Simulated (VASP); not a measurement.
# Zn2O (Pn-3m) in VASP: further runs

Runs on Zn2O. Level: PBE. Tasks: single point.

Program: VASP 6.6.1. These are calculated values, not measurements. Logs are shortened: lines on timing, memory, paths and dates and some standing lists are left out, and cuts for length are marked.

## 1. The cell of the first run

The structure is cubic, space group Pn-3m (No. 224). Conventional cell: a = 4.592 Å, b = 4.592 Å, c = 4.592 Å, α = 90.00°, β = 90.00°, γ = 90.00°. Within 2.6 Å of Zn (site symmetry -3m) lie 2 O at 1.99 Å. Within 2.6 Å of O (site symmetry -43m) lie 4 Zn at 1.99 Å.

## 2. Single point, PBE

INCAR

```
SYSTEM = Zn2O
  ALGO = Normal
  EDIFF = 1E-6
  ENCUT = 600
  GGA = PE
  GGA_COMPAT = .False.
  ISIF = 2
  ISMEAR = 0
  LASPH = .True.
  LCHARG = .True.
  LELF = .True.
  LREAL = .False.
  LVHAR = .True.
  LWAVE = .False.
  NBANDS = 39
  NELM = 120
  PREC = Accurate
  SIGMA = 0.2
```

KPOINTS

```
k-points
0
Gamma
  4 4 4
  0 0 0
```

POSCAR

```
Zn2O
1.0
    4.5915449069      0.0000000000      0.0000000000
    0.0000000000      4.5915449069      0.0000000000
    0.0000000000      0.0000000000      4.5915449069
Zn O
4 2
Direct
    0.7500000000      0.2500000000      0.7500000000
    0.2500000000      0.7500000000      0.7500000000
    0.7500000000      0.7500000000      0.2500000000
    0.2500000000      0.2500000000      0.2500000000
    0.0000000000      0.0000000000      0.0000000000
    0.5000000000      0.5000000000      0.5000000000
```

Potentials or basis: VASP PAW PBE potentials, release 64 (Zn, O).

The run is started by

```console
cat potpaw_PBE.64/Zn/POTCAR potpaw_PBE.64/O/POTCAR > POTCAR
mpirun -np 1 vasp_std > vasp.out
```

OUTCAR:

```text
SYSTEM = Zn2O
   EDIFF = 1E-6
   ENCUT = 600
   GGA = PE
   ISIF = 2
   ISMEAR = 0
   LASPH = .True.
   LREAL = .False.
   NELM = 120
   PREC = Accurate

 ion  position               nearest neighbor table
   1  0.750  0.250  0.750-   5 1.99   6 1.99
   2  0.250  0.750  0.750-   5 1.99   6 1.99
   3  0.750  0.750  0.250-   5 1.99   6 1.99
   4  0.250  0.250  0.250-   5 1.99   6 1.99
   5  0.000  0.000  0.000-   1 1.99   2 1.99   3 1.99   4 1.99
   6  0.500  0.500  0.500-   1 1.99   2 1.99   3 1.99   4 1.99

  LATTYP: Found a simple cubic cell.
 ALAT       =     4.5915449069

  Lattice vectors:

 A1 = (   4.5915449069,   0.0000000000,   0.0000000000)
 A2 = (   0.0000000000,   4.5915449069,   0.0000000000)
 A3 = (   0.0000000000,   0.0000000000,   4.5915449069)

Analysis of symmetry for initial positions (statically):
=====================================================================
 Subroutine PRICEL returns:
 Original cell was already a primitive cell.

 Routine SETGRP: Setting up the symmetry group for a
 simple cubic supercell.

 Subroutine GETGRP returns: Found 48 space group operations
 (whereof 24 operations were pure point group operations)
 out of a pool of 48 trial point group operations.

The static configuration has the point symmetry T_d .
 The point group associated with its full space group is O_h .

Analysis of symmetry for dynamics (positions and initial velocities):
=====================================================================
 Subroutine PRICEL returns:
 Original cell was already a primitive cell.

 Routine SETGRP: Setting up the symmetry group for a
 simple cubic supercell.

 Subroutine GETGRP returns: Found 48 space group operations
 (whereof 24 operations were pure point group operations)
 out of a pool of 48 trial point group operations.

The dynamic configuration has the point symmetry T_d .
 The point group associated with its full space group is O_h .

 Subroutine INISYM returns: Found 48 space group operations
 (whereof 24 operations are pure point group operations),
 and found     1 'primitive' translations

----------------------------------------------------------------------------------------

                                     Primitive cell

  volume of cell :      96.8003

  direct lattice vectors                    reciprocal lattice vectors
     4.591544907  0.000000000  0.000000000     0.217791619  0.000000000  0.000000000
     0.000000000  4.591544907  0.000000000     0.000000000  0.217791619  0.000000000
     0.000000000  0.000000000  4.591544907     0.000000000  0.000000000  0.217791619

  length of vectors
     4.591544907  4.591544907  4.591544907     0.217791619  0.217791619  0.217791619

  position of ions in fractional coordinates (direct lattice)
     0.750000000  0.250000000  0.750000000
     0.250000000  0.750000000  0.750000000
     0.750000000  0.750000000  0.250000000
     0.250000000  0.250000000  0.250000000
     0.000000000  0.000000000  0.000000000
     0.500000000  0.500000000  0.500000000

  ion indices of the primitive-cell ions
   primitive index   ion index
                 1           1
                 2           2
                 3           3
                 4           4
                 5           5
                 6           6

----------------------------------------------------------------------------------------

 KPOINTS: k-points

Automatic generation of k-mesh.
 Grid dimensions read from file:
 generate k-points for:    4    4    4

 Generating k-lattice:

  Cartesian coordinates                     Fractional coordinates (reciprocal lattice)
     0.054447905  0.000000000  0.000000000     0.250000000  0.000000000  0.000000000
     0.000000000  0.054447905  0.000000000     0.000000000  0.250000000  0.000000000
     0.000000000  0.000000000  0.054447905     0.000000000  0.000000000  0.250000000

  Length of vectors
     0.054447905  0.054447905  0.054447905

  Shift w.r.t. Gamma in fractional coordinates (k-lattice)
     0.000000000  0.000000000  0.000000000

 Subroutine IBZKPT returns following result:
 ===========================================

 Found     10 irreducible k-points:

 Following reciprocal coordinates:
            Coordinates               Weight
  0.000000  0.000000  0.000000      1.000000
  0.250000  0.000000  0.000000      6.000000
  0.500000  0.000000  0.000000      3.000000
  0.250000  0.250000  0.000000     12.000000
  0.500000  0.250000  0.000000     12.000000
  0.500000  0.500000  0.000000      3.000000
  0.250000  0.250000  0.250000      8.000000
  0.500000  0.250000  0.250000     12.000000
  0.500000  0.500000  0.250000      6.000000
  0.500000  0.500000  0.500000      1.000000
   k-points           NKPTS =     10   k-points in BZ     NKDIM =     10   number of bands    NBANDS=     39
   number of dos      NEDOS =    301   number of ions     NIONS =      6
   total plane-waves  NPLWV =  64000
   dimension x,y,z NGX =    40 NGY =   40 NGZ =   40
   dimension x,y,z NGXF=    80 NGYF=   80 NGZF=   80
   ions per type =               4   2
   NGX,Y,Z   is equivalent  to a cutoff of  14.48, 14.48, 14.48 a.u.
   NGXF,Y,Z  is equivalent  to a cutoff of  28.97, 28.97, 28.97 a.u.
 SYSTEM =  Zn2O
   PREC   = accura    normal or accurate (medium, high low for compatibility)
   ISTART =      0    job   : 0-new  1-cont  2-samecut
   ICHARG =      2    charge: 1-file 2-atom 10-const
   ISPIN  =      1    spin polarized calculation?
   LNONCOLLINEAR =      F non collinear calculations
   LSORBIT =      F    spin-orbit coupling
   LASPH  =      T    aspherical Exc in radial PAW
   ENCUT  =  600.0 eV  44.10 Ry    6.64 a.u.   9.17  9.17  9.17*2*pi/ulx,y,z
   NELM   =    120;   NELMIN=  2; NELMDL= -5     # of ELM steps
   EDIFF  = 0.1E-05   stopping-criterion for ELM
   LREAL  =      F    real-space projection
   EDIFFG = 0.1E-04   stopping-criterion for IOM
   NSW    =      0    number of steps for IOM
   IBRION =     -1    ionic relax: 0-MD 1-quasi-New 2-CG
   NFREE  =      0    steps in history (QN), initial steepest desc. (CG)
   ISIF   =      2    stress and relaxation
   ISYM   =      2    0-nonsym 1-usesym 2-fastsym
   POTIM  = 0.5000    time-step for ionic-motion
   TEBEG  =    0.0;   TEEND  =   0.0 temperature during run
   PSTRESS=    0.0 pullay stress
   NELECT =      60.0000    total number of electrons
   NUPDOWN=      -1.0000    fix difference up-down
   EMIN   =  10.00;   EMAX   =-10.00  energy-range for DOS
   EFERMI =   0.00;   METHOD = LEGACY
   ISMEAR =     0;   SIGMA  =   0.20  broadening in eV -4-tet -1-fermi 0-gaus
   EFERMI_NEDOS =   21; number of points for ismear=-14 and -15
   IALGO  =     38    algorithm
   IMIX   =      4    mixing-type and parameters
     AMIX     =   0.40;   BMIX     =  1.00
     AMIX_MAG =   1.60;   BMIX_MAG =  1.00
  volume/ion in A,a.u.               =      16.13       108.87
  Fermi-wavevector in a.u.,A,eV,Ry     =   1.395832  2.637740 26.508861  1.948346
  Thomas-Fermi vector in A             =   2.519245
   LORBIT       =      0    0 simple, 1 ext, 2 COOP (PROOUT), +10 PAW based schemes
   GGA     = PE    functional components
   LHFCALC =     F    Hartree Fock is set to
   AEXX    =    0.0000 exact exchange contribution
   IVDW    =     0    specifies the selected vdW correction
   LEPSILON=     F    determine dielectric tensor
   LRPA    =     F    only Hartree local field effects (RPA)
 non-spin polarized calculation
 Gauss-broadening in eV      SIGMA  =   0.20
  energy-cutoff  :      600.00
  volume of cell :       96.80
 maximum number of plane-waves:      3239
 NGX is ok and might be reduce to    40

 number of electron      59.9999963 magnetization

 Free energy of the ion-electron system (eV)
  ---------------------------------------------------
  ext. energy  EPLUGINS =         0.00000000
  ---------------------------------------------------
  free energy    TOTEN  =       -16.56464005 eV

  energy without entropy =      -16.53670944  energy(sigma->0) =      -16.55067474

 E-fermi :   2.3381     XC(G=0): -10.1659

 val. band max:        2.1210677425   @ k =   0.5000   0.5000   0.2500
 cond. band min:       2.4540354874   @ k =   0.2500   0.2500   0.0000
 fundamental gap:      0.3329677449
 Fermi energy:         2.3381472046

 k-point     1 :       0.0000    0.0000    0.0000
  band No.  band energies     occupation
      1     -17.8832      2.00000
      2     -17.4140      2.00000
      3      -6.4680      2.00000
      4      -6.4680      2.00000
      5      -6.4680      2.00000
      6      -5.4180      2.00000
[... 31 lines left out ...]
     38       9.0121      0.00000
     39      10.6309      0.00000

 k-point     2 :       0.2500    0.0000    0.0000
  band No.  band energies     occupation
      1     -17.8123      2.00000
      2     -17.4801      2.00000
      3      -6.3249      2.00000
      4      -6.3249      2.00000
      5      -6.2812      2.00000
      6      -5.4277      2.00000
[... 31 lines left out ...]
     38       9.9028      0.00000
     39      10.2678      0.00000

 k-point     3 :       0.5000    0.0000    0.0000
  band No.  band energies     occupation
      1     -17.6438      2.00000
      2     -17.6438      2.00000
      3      -6.0898      2.00000
      4      -6.0898      2.00000
      5      -5.7719      2.00000
      6      -5.7719      2.00000
[... 31 lines left out ...]
     38       7.5535      0.00000
     39      11.0428      0.00000

 k-point     4 :       0.2500    0.2500    0.0000
  band No.  band energies     occupation
      1     -17.7592      2.00000
      2     -17.5239      2.00000
      3      -6.3798      2.00000
      4      -6.2320      2.00000
      5      -5.9845      2.00000
      6      -5.5505      2.00000
[... 31 lines left out ...]
     38       9.9161      0.00000
     39       9.9754      0.00000
[... 166 lines left out ...]
     38       9.1834      0.00000
     39       9.8665      0.00000

 k-point     9 :       0.5000    0.5000    0.2500
  band No.  band energies     occupation
      1     -17.7305      2.00000
      2     -17.5139      2.00000
      3      -6.3428      2.00000
      4      -6.3428      2.00000
      5      -6.1854      2.00000
      6      -5.3615      2.00000
[... 31 lines left out ...]
     38       9.6000      0.00000
     39      10.5998      0.00000

 k-point    10 :       0.5000    0.5000    0.5000
  band No.  band energies     occupation
      1     -17.7681      2.00000
      2     -17.4606      2.00000
      3      -6.3914      2.00000
      4      -6.3914      2.00000
      5      -6.3914      2.00000
      6      -5.3702      2.00000
[... 31 lines left out ...]
     38      11.6557      0.00000
     39      12.1428      0.00000

------------------------ aborting loop because EDIFF is reached ----------------------------------------

  FORCE on cell =-STRESS in cart. coord.  units (eV):
  Direction    XX          YY          ZZ          XY          YZ          ZX
  --------------------------------------------------------------------------------------
  -------------------------------------------------------------------------------------
  Total        0.3436473      0.3436473      0.3436473     -0.0000000     -0.0000000     -0.0000000
  in kB        5.6878355      5.6878355      5.6878355     -0.0000000     -0.0000000     -0.0000000
  external PRESSURE =       5.6878355 kB  Pullay stress =       0.0000000 kB

 VOLUME and BASIS-vectors are now :
 -----------------------------------------------------------------------------
  energy-cutoff  :      600.00
  volume of cell :       96.80
      direct lattice vectors                 reciprocal lattice vectors
     4.591544907  0.000000000  0.000000000     0.217791619  0.000000000  0.000000000
     0.000000000  4.591544907  0.000000000     0.000000000  0.217791619  0.000000000
     0.000000000  0.000000000  4.591544907     0.000000000  0.000000000  0.217791619

 POSITION                                       TOTAL-FORCE (eV/Angst)
 -----------------------------------------------------------------------------------
      3.44366      1.14789      3.44366        -0.000000     -0.000000      0.000000
      1.14789      3.44366      3.44366        -0.000000      0.000000     -0.000000
      3.44366      3.44366      1.14789         0.000000     -0.000000     -0.000000
      1.14789      1.14789      1.14789        -0.000000      0.000000      0.000000
      0.00000      0.00000      0.00000         0.000000     -0.000000     -0.000000
      2.29577      2.29577      2.29577         0.000000     -0.000000     -0.000000
 -----------------------------------------------------------------------------------
    total drift:                                0.000000     -0.000000     -0.000000

  FREE ENERGIE OF THE ION-ELECTRON SYSTEM (eV)
  ---------------------------------------------------
  free  energy   TOTEN  =       -16.5646400459 eV

  energy  without entropy=      -16.5367094372  energy(sigma->0) =      -16.55067474
```

Run time: 61 s. Hardware: 1 thread of Intel Xeon 8481C, shared host; peak memory 0.24 GiB.

What came out:

```yaml
Free_energy: -16.5646 eV
Pressure: 0.6 GPa
Band_gap_on_the_k_mesh: zero (bands 30 and 31 overlap by 1.15 eV)
```

## 3. Single point, PBE

INCAR

```
PREC = Accurate
ENCUT = 600
EDIFF = 1E-6
ISMEAR = 0
SIGMA = 0.2
LREAL = False
LASPH = True
NELM = 120
ALGO = Normal
ISIF = 2
LWAVE = False
LCHARG = False
GGA = PE
NBANDS = 39
GGA_COMPAT = False
```

KPOINTS

```
regular mesh
0
Gamma
  4 4 4
```

POSCAR

```
Zn2O
1.0
    4.5903339128      0.0000000000      0.0000000000
    0.0000000000      4.5903339128      0.0000000000
    0.0000000000      0.0000000000      4.5903339128
Zn O
4 2
Direct
    0.2500000000      0.2500000000      0.2500000000
    0.2500000000      0.7500000000      0.7500000000
    0.7500000000      0.7500000000      0.2500000000
    0.7500000000      0.2500000000      0.7500000000
    0.0000000000      0.0000000000      0.0000000000
    0.5000000000      0.5000000000      0.5000000000
```

Potentials or basis: VASP PAW PBE potentials, release 64 (Zn, O).

The run is started by

```console
cat potpaw_PBE.64/Zn/POTCAR potpaw_PBE.64/O/POTCAR > POTCAR
mpirun -np 1 vasp_std > vasp.out
```

Run time: 56 s. Hardware: 1 thread of Intel Xeon 8481C, shared host; peak memory 0.24 GiB.

It converged, with:

```yaml
Free_energy: -16.5643 eV
Pressure: 0.6 GPa
Band_gap_on_the_k_mesh: zero (bands 30 and 31 overlap by 1.15 eV)
```

Levels at points of the mesh, in eV from the Fermi level:
```tsv
k point	band 27	band 28	band 29	band 30	band 31	band 32	band 33	band 34
(0.00, 0.00, 0.00)	-4.65	-4.65	-4.40	-0.92	-0.92	3.38	3.38	3.38
(0.50, 0.00, 0.00)	-4.76	-4.76	-1.42	-1.42	1.20	1.20	2.85	2.85
(0.50, 0.50, 0.00)	-4.81	-4.81	-1.56	-1.56	0.59	0.59	2.83	2.83
(0.50, 0.50, 0.50)	-5.25	-5.25	0.24	0.24	0.24	0.94	0.94	0.94
```

The gap in the log of VASP goes by the Fermi energy; the results here count the filled bands.